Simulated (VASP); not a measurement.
The system is BAs.

```
B As
1.0
     0.00000    2.38850    2.38850
     2.38850    0.00000    2.38850
     2.38850    2.38850    0.00000
B As
1 1
Direct
  0.00000 0.00000 0.00000
  0.75000 0.75000 0.75000
```

Base run:

| Item | Value |
| --- | --- |
| Program | VASP 6.6.1 |
| Functional | PBE |
| Potentials or basis | VASP PAW PBE potentials, release 64 (B, As) |
| Cutoff | 500 eV |
| k mesh | 8 × 8 × 8 |
| Occupations | gaussian, width 0.05 eV |
| Spin | no spin polarisation |

Its results: band gap on the k mesh 1.19 eV (least direct gap 3.28 eV); pressure 3.4 GPa.

Task: The run is repeated on the same cell with these changes: functional from PBE to HSE06; cutoff from 500 eV to 420 eV; k mesh from 8 × 8 × 8 to 4 × 4 × 4. What comes out?

Result: Band gap on the k mesh 2.11 eV (least direct gap 4.14 eV); pressure 0.0 GPa.

Several settings changed at once.

Caveats: some runs use coarse meshes; the cell stands under pressure (at least some runs); the PAW data sets were made with another functional, which shifts forces and pressure a little (at least some runs).

A k mesh can miss the band edges.

Wall time of the runs with 2 atoms in the input: PBE single point, 13 s; HSE06 single point, 72 s. They ran on one MPI rank of Intel Xeon 8481C. Launch command: `mpirun -np 1 vasp_std > vasp.out`. This isn't a like-for-like benchmark. The hosts were shared, so the times are rough.
